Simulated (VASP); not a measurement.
# SiNi (Pmmn) in VASP: notebook

Runs on SiNi. Level: PBE. Tasks: single point.

Everything below comes from runs of VASP 6.6.1. Logs are shortened: lines on timing, memory, paths and dates and some standing lists are left out, and cuts for length are marked.

## (1) The cell of the first run

The structure is orthorhombic, space group Pmmn (No. 59). Conventional cell: a = 3.027 Å, b = 3.273 Å, c = 4.228 Å, α = 90.00°, β = 90.00°, γ = 90.00°. Si (site symmetry mm2) has 6 Ni at 2.11 to 2.36 Å and 4 Si at 2.60 Å within 2.8 Å. Ni (site symmetry mm2) has 6 Si at 2.11 to 2.36 Å and 4 Ni at 2.59 Å within 2.8 Å.

## (2) Single point, PBE (strain -0.1000 x Voigt [0, 0, 1, 0, 0, 0])

INCAR

```
PREC = Accurate
ENCUT = 600
EDIFF = 1E-6
ISMEAR = 0
SIGMA = 0.15
LREAL = F
LASPH = T
NELM = 120
ALGO = Normal
ISIF = 2
LWAVE = F
LCHARG = T
GGA = PE
LELF = T
LVHAR = T
NBANDS = 22
GGA_COMPAT = F
```

KPOINTS

```
Automatic mesh
0
Gamma
  16 14 10
```

POSCAR

```
SiNi
1.0
    3.0266200000      0.0000000000      0.0000000000
    0.0000000000      3.2735000000      0.0000000000
    0.0000000000      0.0000000000      4.2279840000
Si Ni
2 2
Direct
    0.5000000000      0.5000000000      0.8423000000
    0.0000000000      0.0000000000      0.1577000000
    0.5000000000      0.5000000000      0.3442200000
    0.0000000000      0.0000000000      0.6557800000
```

Potentials or basis: VASP PAW PBE potentials, release 64 (Si, Ni).

Command:

```sh
> cat potpaw_PBE.64/Si/POTCAR potpaw_PBE.64/Ni/POTCAR > POTCAR
> mpirun -np 1 vasp_std > vasp.out
```

OUTCAR:

```text
PREC = Accurate
   ENCUT = 600
   EDIFF = 1E-6
   ISMEAR = 0
   LREAL = F
   LASPH = T
   NELM = 120
   ISIF = 2
   GGA = PE

 ion  position               nearest neighbor table
   1  0.500  0.500  0.842-   3 2.11   3 2.12   4 2.36   4 2.36   4 2.36   4 2.36   2 2.60   2 2.60
                             2 2.60   2 2.60
   2  0.000  0.000  0.158-   4 2.11   4 2.12   3 2.36   3 2.36   3 2.36   3 2.36   1 2.60   1 2.60
                             1 2.60   1 2.60
   3  0.500  0.500  0.344-   1 2.11   1 2.12   2 2.36   2 2.36   2 2.36   2 2.36   4 2.59   4 2.59
                             4 2.59   4 2.59
   4  0.000  0.000  0.656-   2 2.11   2 2.12   1 2.36   1 2.36   1 2.36   1 2.36   3 2.59   3 2.59
                             3 2.59   3 2.59

  LATTYP: Found a simple orthorhombic cell.
 ALAT       =     3.0266200000
 B/A-ratio  =     1.0815695396
 C/A-ratio  =     1.3969325518

  Lattice vectors:

 A1 = (   3.0266200000,   0.0000000000,   0.0000000000)
 A2 = (   0.0000000000,   3.2735000000,   0.0000000000)
 A3 = (   0.0000000000,   0.0000000000,   4.2279840000)

Analysis of symmetry for initial positions (statically):
=====================================================================
 Subroutine PRICEL returns:
 Original cell was already a primitive cell.

 Routine SETGRP: Setting up the symmetry group for a
 simple orthorhombic supercell.

 Subroutine GETGRP returns: Found  8 space group operations
 (whereof  4 operations were pure point group operations)
 out of a pool of  8 trial point group operations.

The static configuration has the point symmetry C_2v.
 The point group associated with its full space group is D_2h.

Analysis of symmetry for dynamics (positions and initial velocities):
=====================================================================
 Subroutine PRICEL returns:
 Original cell was already a primitive cell.

 Routine SETGRP: Setting up the symmetry group for a
 simple orthorhombic supercell.

 Subroutine GETGRP returns: Found  8 space group operations
 (whereof  4 operations were pure point group operations)
 out of a pool of  8 trial point group operations.

The dynamic configuration has the point symmetry C_2v.
 The point group associated with its full space group is D_2h.

 Subroutine INISYM returns: Found  8 space group operations
 (whereof  4 operations are pure point group operations),
 and found     1 'primitive' translations

----------------------------------------------------------------------------------------

                                     Primitive cell

  volume of cell :      41.8893

  direct lattice vectors                    reciprocal lattice vectors
     3.026620000  0.000000000  0.000000000     0.330401570  0.000000000  0.000000000
     0.000000000  3.273500000  0.000000000     0.000000000  0.305483428  0.000000000
     0.000000000  0.000000000  4.227984000     0.000000000  0.000000000  0.236519343

  length of vectors
     3.026620000  3.273500000  4.227984000     0.330401570  0.305483428  0.236519343

  position of ions in fractional coordinates (direct lattice)
     0.500000000  0.500000000  0.842300000
     0.000000000  0.000000000  0.157700000
     0.500000000  0.500000000  0.344220000
     0.000000000  0.000000000  0.655780000

  ion indices of the primitive-cell ions
   primitive index   ion index
                 1           1
                 2           2
                 3           3
                 4           4

----------------------------------------------------------------------------------------

 KPOINTS: Automatic mesh

Automatic generation of k-mesh.
 Grid dimensions read from file:
 generate k-points for:   16   14   10

 Generating k-lattice:

  Cartesian coordinates                     Fractional coordinates (reciprocal lattice)
     0.020650098  0.000000000  0.000000000     0.062500000  0.000000000  0.000000000
     0.000000000  0.021820245  0.000000000     0.000000000  0.071428571  0.000000000
     0.000000000  0.000000000  0.023651934     0.000000000  0.000000000  0.100000000

  Length of vectors
     0.020650098  0.021820245  0.023651934

  Shift w.r.t. Gamma in fractional coordinates (k-lattice)
     0.000000000  0.000000000  0.000000000

 Subroutine IBZKPT returns following result:
 ===========================================

 Found    432 irreducible k-points:

 Following reciprocal coordinates:
            Coordinates               Weight
  0.000000  0.000000  0.000000      1.000000
  0.062500  0.000000  0.000000      2.000000
  0.125000  0.000000  0.000000      2.000000
  0.187500  0.000000  0.000000      2.000000
  0.250000  0.000000  0.000000      2.000000
  0.312500  0.000000  0.000000      2.000000
[... 16 lines left out ...]
  0.250000  0.142857  0.000000      4.000000
  0.312500  0.142857  0.000000      4.000000
 [... further k-points ...]
   k-points           NKPTS =    432   k-points in BZ     NKDIM =    432   number of bands    NBANDS=     22
   number of dos      NEDOS =    301   number of ions     NIONS =      4
   total plane-waves  NPLWV =  24192
   dimension x,y,z NGX =    24 NGY =   28 NGZ =   36
   dimension x,y,z NGXF=    48 NGYF=   56 NGZF=   72
   ions per type =               2   2
   NGX,Y,Z   is equivalent  to a cutoff of  13.18, 14.22, 14.16 a.u.
   NGXF,Y,Z  is equivalent  to a cutoff of  26.37, 28.44, 28.31 a.u.
 SYSTEM =  unknown system
   PREC   = accura    normal or accurate (medium, high low for compatibility)
   ISTART =      0    job   : 0-new  1-cont  2-samecut
   ICHARG =      2    charge: 1-file 2-atom 10-const
   ISPIN  =      1    spin polarized calculation?
   LNONCOLLINEAR =      F non collinear calculations
   LSORBIT =      F    spin-orbit coupling
   LASPH  =      T    aspherical Exc in radial PAW
   ENCUT  =  600.0 eV  44.10 Ry    6.64 a.u.   6.04  6.54  8.44*2*pi/ulx,y,z
   NELM   =    120;   NELMIN=  2; NELMDL= -5     # of ELM steps
   EDIFF  = 0.1E-05   stopping-criterion for ELM
   LREAL  =      F    real-space projection
   EDIFFG = 0.1E-04   stopping-criterion for IOM
   NSW    =      0    number of steps for IOM
   IBRION =     -1    ionic relax: 0-MD 1-quasi-New 2-CG
   NFREE  =      0    steps in history (QN), initial steepest desc. (CG)
   ISIF   =      2    stress and relaxation
   ISYM   =      2    0-nonsym 1-usesym 2-fastsym
   POTIM  = 0.5000    time-step for ionic-motion
   TEBEG  =    0.0;   TEEND  =   0.0 temperature during run
   PSTRESS=    0.0 pullay stress
   NELECT =      28.0000    total number of electrons
   NUPDOWN=      -1.0000    fix difference up-down
   EMIN   =  10.00;   EMAX   =-10.00  energy-range for DOS
   EFERMI =   0.00;   METHOD = LEGACY
   ISMEAR =     0;   SIGMA  =   0.15  broadening in eV -4-tet -1-fermi 0-gaus
   EFERMI_NEDOS =   21; number of points for ismear=-14 and -15
   IALGO  =     38    algorithm
   IMIX   =      4    mixing-type and parameters
     AMIX     =   0.40;   BMIX     =  1.00
     AMIX_MAG =   1.60;   BMIX_MAG =  1.00
  volume/ion in A,a.u.               =      10.47        70.67
  Fermi-wavevector in a.u.,A,eV,Ry     =   1.431396  2.704945 27.876883  2.048893
  Thomas-Fermi vector in A             =   2.551137
   LORBIT       =      0    0 simple, 1 ext, 2 COOP (PROOUT), +10 PAW based schemes
   GGA     = PE    functional components
   LHFCALC =     F    Hartree Fock is set to
   AEXX    =    0.0000 exact exchange contribution
   IVDW    =     0    specifies the selected vdW correction
   LEPSILON=     F    determine dielectric tensor
   LRPA    =     F    only Hartree local field effects (RPA)
 non-spin polarized calculation
 Gauss-broadening in eV      SIGMA  =   0.15
  energy-cutoff  :      600.00
  volume of cell :       41.89
 maximum number of plane-waves:      1432
   NGX = 13   NGY = 13   NGZ = 17

 number of electron      27.9999986 magnetization

 Free energy of the ion-electron system (eV)
  ---------------------------------------------------
  ext. energy  EPLUGINS =         0.00000000
  ---------------------------------------------------
  free energy    TOTEN  =       -22.65702679 eV

  energy without entropy =      -22.64577495  energy(sigma->0) =      -22.65140087

 E-fermi :  12.8104     XC(G=0): -12.9656

 val. band max:       12.8083236937   @ k =   0.1875   0.0714   0.3000
 cond. band min:      12.8273738321   @ k =   0.3750   0.5000   0.4000
 fundamental gap:      0.0190501383
 Fermi energy:        12.8103521158

 k-point     1 :       0.0000    0.0000    0.0000
  band No.  band energies     occupation
      1      -1.7917      2.00000
      2       4.7130      2.00000
      3       6.4974      2.00000
      4       8.0045      2.00000
      5       8.6421      2.00000
      6       9.1912      2.00000
[... 14 lines left out ...]
     21      21.6529      0.00000
     22      23.1087      0.00000

 k-point     2 :       0.0625    0.0000    0.0000
  band No.  band energies     occupation
      1      -1.7295      2.00000
      2       4.7459      2.00000
      3       6.5370      2.00000
      4       7.9753      2.00000
      5       8.6647      2.00000
      6       9.1659      2.00000
[... 14 lines left out ...]
     21      21.7146      0.00000
     22      23.1809      0.00000

 k-point     3 :       0.1250    0.0000    0.0000
  band No.  band energies     occupation
      1      -1.5433      2.00000
      2       4.8352      2.00000
      3       6.6517      2.00000
      4       7.8325      2.00000
      5       8.7291      2.00000
      6       9.0938      2.00000
[... 14 lines left out ...]
     21      21.8996      0.00000
     22      23.0011      0.00000
[... 476 lines left out ...]
 k-point    23 :       0.2500    0.1429    0.0000
  band No.  band energies     occupation
      1      -0.5406      2.00000
      2       4.9769      2.00000
      3       6.9503      2.00000
      4       7.2043      2.00000
      5       8.3928      2.00000
      6       8.5895      2.00000
[... 14 lines left out ...]
     21      20.2171      0.00000
     22      23.5193      0.00000

 k-point    24 :       0.3125    0.1429    0.0000
  band No.  band energies     occupation
      1      -0.0035      2.00000
      2       4.6735      2.00000
      3       6.6648      2.00000
      4       7.4137      2.00000
      5       8.3186      2.00000
      6       8.4099      2.00000
[... 14 lines left out ...]
     21      20.4381      0.00000
     22      23.7125      0.00000

 [... further k-points ...]

------------------------ aborting loop because EDIFF is reached ----------------------------------------

  FORCE on cell =-STRESS in cart. coord.  units (eV):
  Direction    XX          YY          ZZ          XY          YZ          ZX
  --------------------------------------------------------------------------------------
  -------------------------------------------------------------------------------------
  Total        4.0420279      4.0648265     20.0530209      0.0000000      0.0000000      0.0000000
  in kB      154.5988686    155.4708676    766.9848947      0.0000000      0.0000000      0.0000000
  external PRESSURE =     359.0182103 kB  Pullay stress =       0.0000000 kB

 VOLUME and BASIS-vectors are now :
 -----------------------------------------------------------------------------
  energy-cutoff  :      600.00
  volume of cell :       41.89
      direct lattice vectors                 reciprocal lattice vectors
     3.026620000  0.000000000  0.000000000     0.330401570  0.000000000  0.000000000
     0.000000000  3.273500000  0.000000000     0.000000000  0.305483428  0.000000000
     0.000000000  0.000000000  4.227984000     0.000000000  0.000000000  0.236519343

 POSITION                                       TOTAL-FORCE (eV/Angst)
 -----------------------------------------------------------------------------------
      1.51331      1.63675      3.56123         0.000000      0.000000      0.426643
      0.00000      0.00000      0.66675         0.000000      0.000000     -0.426643
      1.51331      1.63675      1.45536         0.000000      0.000000      0.523413
      0.00000      0.00000      2.77263         0.000000      0.000000     -0.523413
 -----------------------------------------------------------------------------------
    total drift:                                0.000000      0.000000     -0.000000

  FREE ENERGIE OF THE ION-ELECTRON SYSTEM (eV)
  ---------------------------------------------------
  free  energy   TOTEN  =       -22.6570267906 eV

  energy  without entropy=      -22.6457749496  energy(sigma->0) =      -22.65140087
```

Wall time 11 min (1 thread of Oxide Virtual Turin-like, shared host); peak memory 0.47 GiB.

What came out:

- Free energy: -22.6570 eV
- Pressure: 35.9 GPa
- Largest force: 0.523 eV/Å
- Band gap on the k mesh: zero (bands 14 and 15 overlap by 2.91 eV)

Forces on the atoms (eV/Å):
```
Si   0.000  0.000  0.427
Si   0.000  0.000 -0.427
Ni   0.000  0.000  0.523
Ni   0.000  0.000 -0.523
```

Levels at points of the mesh, in eV from the Fermi level:
| k point | band 10 | band 11 | band 12 | band 13 | band 14 | band 15 | band 16 | band 17 | band 18 | band 19 |
| --- | --- | --- | --- | --- | --- | --- | --- | --- | --- | --- |
| (0.00, 0.00, 0.00) | -2.76 | -2.74 | -2.49 | -2.18 | -1.91 | -0.06 | 3.21 | 5.12 | 6.09 | 7.41 |
| (0.50, 0.00, 0.00) | -3.02 | -2.53 | -2.53 | -2.02 | -2.02 | 2.66 | 2.66 | 3.13 | 3.13 | 5.97 |
| (0.00, 0.50, 0.00) | -2.81 | -2.73 | -2.73 | -2.47 | -2.47 | 2.20 | 2.20 | 4.13 | 4.13 | 7.31 |
| (0.50, 0.50, 0.00) | -3.52 | -2.33 | -2.33 | -1.94 | -1.94 | 1.46 | 1.46 | 2.77 | 2.77 | 4.82 |
| (0.00, 0.00, 0.50) | -3.22 | -3.18 | -2.28 | 1.39 | 1.65 | 2.38 | 2.60 | 3.67 | 4.23 | 4.96 |
| (0.50, 0.00, 0.50) | -2.51 | -2.44 | -2.44 | -1.72 | -1.72 | 3.61 | 3.61 | 5.43 | 5.43 | 7.05 |
| (0.00, 0.50, 0.50) | -2.68 | -2.32 | -2.32 | -2.12 | -2.12 | 4.87 | 4.87 | 6.66 | 6.66 | 7.48 |
| (0.50, 0.50, 0.50) | -2.56 | -2.49 | -2.49 | -1.98 | -1.98 | -0.35 | -0.35 | 0.78 | 0.78 | 9.98 |

Caveat: the cell differs from its parent crystal (strain -0.1000 x Voigt [0, 0, 1, 0, 0, 0]); the stress differs along the axes, from 15 to 77 GPa. Spin polarisation is off, so any magnetic state and its effect on volume and gap are missing.

(Part 1 of 2 ends here.)
